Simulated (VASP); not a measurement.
A run of VASP 6.6.1 is set up as follows.

INCAR

```
SYSTEM = TlCl
  PREC = Accurate
  ENCUT = 500
  EDIFF = 1E-8
  ISMEAR = 0
  SIGMA = 0.01
  LREAL = .FALSE.
  LASPH = .TRUE.
  NELM = 120
  ALGO = Normal
  ISIF = 3
  LWAVE = .FALSE.
  LCHARG = .FALSE.
  GGA = PS
  IBRION = 6
  NFREE = 2
  POTIM = 0.015
  NSW = 1
  GGA_COMPAT = .FALSE.
```

KPOINTS

```
regular mesh
0
G
  6 6 6
  0 0 0
```

Contents of POSCAR:

```
TlCl
1.0
    3.6434626036      0.0000000000      0.0000000000
    0.0000000000      3.6434626036      0.0000000000
    0.0000000000      0.0000000000      3.6434626036
Tl Cl
1 1
Direct
    0.0000000000      0.0000000000      0.0000000000
    0.5000000000      0.5000000000      0.5000000000
```

Potentials or basis: VASP PAW PBE potentials, release 64 (Tl_d, Cl).

Launch:

```console
$ cat potpaw_PBE.64/Tl_d/POTCAR potpaw_PBE.64/Cl/POTCAR > POTCAR
$ mpirun -np 1 vasp_std > vasp.out
```

What does it give for the elastic constants C11, C12, C44?

67, 41, 21 GPa.

Predict the Voigt bulk modulus.

49 GPa.

Predict the highest phonon frequency at Γ, LO-TO splitting left out.

90 cm⁻¹.

Clamped-ion elastic tensor (GPa):
```
67 41 41  0  0  0
41 67 41  0  0  0
41 41 67  0  0  0
 0  0  0 21  0  0
 0  0  0  0 21  0
 0  0  0  0  0 21
```

Pressure term: the cell is under a pressure of 3.9 GPa, the mean of the first three numbers on OUTCAR's first "in kB" line. With IBRION = 6, VASP's tables follow a convention in which the nine constants of the upper-left block (C11, C12, …, C33) lack the cell's pressure, while stability, moduli and sound speeds follow from the slopes of stress against strain, which include it. So 3.9 GPa was added to those nine, and the others, such as C44, are unchanged. That makes C11 67 GPa in place of 63, and the Voigt bulk modulus 49 GPa in place of 45.

Caveat: the cell is under stress, which shifts elastic constants; the PAW data sets were made with another functional, which shifts forces and pressure a little.

Run time: a run of the PBEsol elastic-constant calculation behind this (2 atoms in its input) took 2.5 min of wall time on one MPI rank of Intel Xeon 6975P-C (Granite Rapids). The host was shared with other jobs, which can slow a run.
